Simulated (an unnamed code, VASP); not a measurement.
**Two plane-wave programs on CuRu2**

```
Cu Ru
1.0
     4.28969    0.00000    0.00000
    -2.14485    3.71498    0.00000
     0.00000    0.00000    2.59106
Cu Ru
1 2
Direct
  0.00000 0.00000 0.00000
  0.33333 0.66667 0.50000
  0.66667 0.33333 0.50000
```

Alike in both runs: functional PBE; k mesh 6 × 6 × 6; occupations gaussian, width 0.1 eV; no spin polarisation.

The unnamed code relaxed the structure, and its values are those at the end. VASP's run is a single point on that final structure, the one shown.

|  | VASP | unnamed code |
| --- | --- | --- |
| version | VASP 6.6.1 | unnamed code |
| potentials or method | VASP PAW PBE potentials, release 64 (Cu, Ru_pv) | scalar-relativistic, plane waves, PAW |
| plane-wave cutoff (eV) | 520 | 420 |
| valence electrons in the cell | 39 | 51 |

The unnamed code gave:

| Item | Value |
| --- | --- |
| gap on the k mesh at the Fermi level (eV) | none |
| pressure (GPa) | 0.1 |

Task: Estimate VASP's values.

Result: gap on the k mesh at the Fermi level (eV): none; pressure (GPa): 0.3.

A gap of «none» marks a metal or a gap that the smearing closes. VASP's potentials hold 39 valence electrons a cell and the unnamed code's 51, so a difference there can come from the potentials and not from the codes.

The k mesh is coarse, so the values compare programs but aren't converged.

Cost of the runs:

|  | unnamed code | VASP |
| --- | --- | --- |
| wall time | 8.8 s | not given |
| run on | 1 thread | 1 core |
| processor | AMD EPYC 7R43 (Zen 3) | AMD EPYC 9R45 (Zen 5) |
| launch command | `dft run input.yaml --threads 1 --pin off --max-ram 2560MiB --backend cpu --events-out ev --progress --plain --runs-dir out` | `mpirun -np 1 vasp_std > vasp.out` |

Each run was timed once on a host shared with other jobs, which can slow it. The unnamed code's time covers its whole relaxation, of 5 steps. The unnamed code was a development build.
